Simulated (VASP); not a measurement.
# Cs2ScCd2 (P-6m2) in VASP: single point with PBE

Aim: the single point of Cs2ScCd2 with PBE.

All numbers are computed with VASP 6.6.1; they aren't measurements. Logs are shortened: lines on timing, memory, paths and dates and some standing lists are left out, and cuts for length are marked.

## Step 1: The cell of the first run

Symmetry: P-6m2, No. 187, hexagonal system. The conventional cell has a = 5.296 Å, b = 5.296 Å, c = 10.647 Å, α = 90.00°, β = 90.00°, γ = 120.00°. Within 5.3 Å of Cs (site symmetry 3m) lie 6 Cd at 3.97 to 4.14 Å and 3 Sc at 4.14 Å and 7 Cs at 5.06 to 5.30 Å. Within 4.2 Å of Sc (site symmetry -6m2) lie 3 Cd at 3.06 Å and 6 Cs at 4.14 Å. Within 5.4 Å of Cd (site symmetry -6m2) lie 6 Cs at 3.97 Å and 6 Cd at 5.30 Å and 2 Sc at 5.32 Å. Within 4.2 Å of Cd (site symmetry -6m2) lie 3 Sc at 3.06 Å and 6 Cs at 4.14 Å.

The cell was generated, and may not be a known phase.

## Step 2: Single point, PBE

Input file INCAR:

```
SYSTEM = Cs2ScCd2
PREC = Accurate
ENCUT = 500
EDIFF = 1E-6
ISMEAR = 0
SIGMA = 0.2
LREAL = .False.
LASPH = .True.
NELM = 120
ALGO = Normal
ISIF = 2
LWAVE = .False.
LCHARG = .False.
GGA = PE
NBANDS = 34
GGA_COMPAT = .False.
```

Input file KPOINTS:

```
Automatic mesh
0
Gamma
  4 4 2
  0 0 0
```

Input file POSCAR:

```
Cs2ScCd2
1.0
    5.2955843056      0.0000000000      0.0000000000
   -2.6477921528      4.5861105365      0.0000000000
    0.0000000000      0.0000000000     10.6471825053
Cs Sc Cd
2 1 2
Direct
    0.6666666667      0.3333333333      0.2378505141
    0.6666666667      0.3333333333      0.7621494859
    0.0000000000      0.0000000000      0.5000000000
    0.0000000000      0.0000000000      0.0000000000
    0.3333333333      0.6666666667      0.5000000000
```

Potentials or basis: VASP PAW PBE potentials, release 64 (Cs_sv, Sc_sv, Cd).

The run is started by

```
cat potpaw_PBE.64/Cs_sv/POTCAR potpaw_PBE.64/Sc_sv/POTCAR potpaw_PBE.64/Cd/POTCAR > POTCAR
mpirun -np 1 vasp_std > vasp.out
```

OUTCAR:

```text
SYSTEM = Cs2ScCd2
   PREC = Accurate
   ENCUT = 500
   EDIFF = 1E-6
   ISMEAR = 0
   LREAL = .False.
   LASPH = .True.
   NELM = 120
   ISIF = 2
   GGA = PE

 ion  position               nearest neighbor table
   1  0.667  0.333  0.238-
   2  0.667  0.333  0.762-
   3  0.000  0.000  0.500-   5 3.06   5 3.06   5 3.06
   4  0.000  0.000  0.000-
   5  0.333  0.667  0.500-   3 3.06   3 3.06   3 3.06

  LATTYP: Found a hexagonal cell.
 ALAT       =     5.2955843056
 C/A-ratio  =     2.0105774719

  Lattice vectors:

 A1 = (   5.2955843056,   0.0000000000,   0.0000000000)
 A2 = (  -2.6477921528,   4.5861105365,   0.0000000000)
 A3 = (   0.0000000000,   0.0000000000,  10.6471825053)

Analysis of symmetry for initial positions (statically):
=====================================================================
 Subroutine PRICEL returns:
 Original cell was already a primitive cell.

 Routine SETGRP: Setting up the symmetry group for a
 hexagonal supercell.

 Subroutine GETGRP returns: Found 12 space group operations
 (whereof 12 operations were pure point group operations)
 out of a pool of 24 trial point group operations.

The static configuration has the point symmetry D_3h.

Analysis of symmetry for dynamics (positions and initial velocities):
=====================================================================
 Subroutine PRICEL returns:
 Original cell was already a primitive cell.

 Routine SETGRP: Setting up the symmetry group for a
 hexagonal supercell.

 Subroutine GETGRP returns: Found 12 space group operations
 (whereof 12 operations were pure point group operations)
 out of a pool of 24 trial point group operations.

The dynamic configuration has the point symmetry D_3h.

 Subroutine INISYM returns: Found 12 space group operations
 (whereof 12 operations are pure point group operations),
 and found     1 'primitive' translations

----------------------------------------------------------------------------------------

                                     Primitive cell

  volume of cell :     258.5789

  direct lattice vectors                    reciprocal lattice vectors
     5.295584306  0.000000000  0.000000000     0.188836574  0.109024847  0.000000000
    -2.647792153  4.586110536  0.000000000     0.000000000  0.218049694  0.000000000
[... 73 lines left out ...]
   NELM   =    120;   NELMIN=  2; NELMDL= -5     # of ELM steps
   EDIFF  = 0.1E-05   stopping-criterion for ELM
   LREAL  =      F    real-space projection
   EDIFFG = 0.1E-04   stopping-criterion for IOM
   NSW    =      0    number of steps for IOM
   IBRION =     -1    ionic relax: 0-MD 1-quasi-New 2-CG
   NFREE  =      0    steps in history (QN), initial steepest desc. (CG)
   ISIF   =      2    stress and relaxation
   ISYM   =      2    0-nonsym 1-usesym 2-fastsym
   POTIM  = 0.5000    time-step for ionic-motion
   TEBEG  =    0.0;   TEEND  =   0.0 temperature during run
   PSTRESS=    0.0 pullay stress
   NELECT =      53.0000    total number of electrons
   NUPDOWN=      -1.0000    fix difference up-down
   EMIN   =  10.00;   EMAX   =-10.00  energy-range for DOS
   EFERMI =   0.00;   METHOD = LEGACY
   ISMEAR =     0;   SIGMA  =   0.20  broadening in eV -4-tet -1-fermi 0-gaus
   EFERMI_NEDOS =   21; number of points for ismear=-14 and -15
   IALGO  =     38    algorithm
   IMIX   =      4    mixing-type and parameters
     AMIX     =   0.40;   BMIX     =  1.00
     AMIX_MAG =   1.60;   BMIX_MAG =  1.00
  volume/ion in A,a.u.               =      51.72       349.00
  Fermi-wavevector in a.u.,A,eV,Ry     =   0.965241  1.824041 12.676414  0.931690
  Thomas-Fermi vector in A             =   2.094941
   LORBIT       =      0    0 simple, 1 ext, 2 COOP (PROOUT), +10 PAW based schemes
   GGA     = PE    functional components
   LHFCALC =     F    Hartree Fock is set to
   AEXX    =    0.0000 exact exchange contribution
   IVDW    =     0    specifies the selected vdW correction
   LEPSILON=     F    determine dielectric tensor
   LRPA    =     F    only Hartree local field effects (RPA)
 non-spin polarized calculation
 Gauss-broadening in eV      SIGMA  =   0.20
  energy-cutoff  :      500.00
  volume of cell :      258.58
 maximum number of plane-waves:      6602
 NGX is ok and might be reduce to    40

 number of electron      53.0000001 magnetization

 Free energy of the ion-electron system (eV)
  ---------------------------------------------------
  ext. energy  EPLUGINS =         0.00000000
  ---------------------------------------------------
  free energy    TOTEN  =        -7.75938931 eV

  energy without entropy =       -7.58074743  energy(sigma->0) =       -7.67006837

 E-fermi :   1.0757     XC(G=0):  -7.2929

 val. band max:        1.0664959375   @ k =   0.2500   0.0000   0.5000
 cond. band min:       1.1392843185   @ k =   0.5000   0.0000   0.0000
 fundamental gap:      0.0727883810
 Fermi energy:         1.0756791803

 k-point     1 :       0.0000    0.0000    0.0000
  band No.  band energies     occupation
      1     -49.6579      2.00000
      2     -28.3796      2.00000
      3     -28.2186      2.00000
      4     -28.2186      2.00000
      5     -21.7066      2.00000
      6     -21.7020      2.00000
[... 285 lines left out ...]
     33       2.3877      0.00000
     34       2.4692      0.00000

------------------------ aborting loop because EDIFF is reached ----------------------------------------

  FORCE on cell =-STRESS in cart. coord.  units (eV):
  Direction    XX          YY          ZZ          XY          YZ          ZX
  --------------------------------------------------------------------------------------
  -------------------------------------------------------------------------------------
  Total       -0.6511552     -0.6511552      1.0786995      0.0000000      0.0000000      0.0000000
  in kB       -4.0346141     -4.0346141      6.6837158      0.0000000      0.0000000      0.0000000
  external PRESSURE =      -0.4618375 kB  Pullay stress =       0.0000000 kB

 VOLUME and BASIS-vectors are now :
 -----------------------------------------------------------------------------
  energy-cutoff  :      500.00
  volume of cell :      258.58
      direct lattice vectors                 reciprocal lattice vectors
     5.295584306  0.000000000  0.000000000     0.188836574  0.109024847  0.000000000
    -2.647792153  4.586110536  0.000000000     0.000000000  0.218049694  0.000000000
     0.000000000  0.000000000 10.647182505     0.000000000  0.000000000  0.093921561

 POSITION                                       TOTAL-FORCE (eV/Angst)
 -----------------------------------------------------------------------------------
      2.64779      1.52870      2.53244         0.000000      0.000000     -0.013217
      2.64779      1.52870      8.11474        -0.000000      0.000000      0.013217
      0.00000      0.00000      5.32359         0.000000     -0.000000      0.000000
      0.00000      0.00000      0.00000         0.000000     -0.000000      0.000000
     -0.00000      3.05741      5.32359        -0.000000     -0.000000      0.000000
 -----------------------------------------------------------------------------------
    total drift:                                0.000000     -0.000000     -0.000000

  FREE ENERGIE OF THE ION-ELECTRON SYSTEM (eV)
  ---------------------------------------------------
  free  energy   TOTEN  =        -7.7593893061 eV

  energy  without entropy=       -7.5807474312  energy(sigma->0) =       -7.67006837
```

Run time: 1.7 min. Hardware: 1 thread of Intel Xeon (Emerald Rapids), shared host; peak memory 0.38 GiB.

Results:

```
Free energy            : -7.7594 eV
Pressure               : 0.0 GPa
Largest force          : 0.013 eV/Å
Band gap on the k mesh : zero (an odd number of electrons rules out a gap without spin polarisation)
```

Forces on the atoms (eV/Å):
```
Cs   0.000  0.000 -0.013
Cs   0.000  0.000  0.013
Sc   0.000  0.000  0.000
Cd   0.000  0.000  0.000
Cd   0.000  0.000  0.000
```

Stress tensor (GPa, compression positive):
```
-0.40  0.00  0.00
 0.00 -0.40  0.00
 0.00  0.00  0.67
```

Levels at points of the mesh, in eV from the Fermi level:
| k point | band 24 | band 25 | band 26 | band 27 | band 28 | band 29 | band 30 | band 31 |
| --- | --- | --- | --- | --- | --- | --- | --- | --- |
| (0.00, 0.00, 0.00) | -3.49 | -1.04 | -0.12 | -0.12 | 0.18 | 0.65 | 0.65 | 1.86 |
| (0.50, 0.00, 0.00) | -3.09 | -1.51 | -0.14 | 0.06 | 0.24 | 0.61 | 0.62 | 0.67 |
| (0.00, 0.00, 0.50) | -3.77 | -0.44 | -0.17 | -0.10 | -0.10 | 0.64 | 0.64 | 1.21 |
| (0.50, 0.00, 0.50) | -3.17 | -1.45 | -0.39 | 0.15 | 0.16 | 0.63 | 0.65 | 0.85 |

Caveat: spin-orbit coupling is left out, which moves the levels of the heavy elements.

The gap in the log of VASP goes by the Fermi energy; the results here count the filled bands.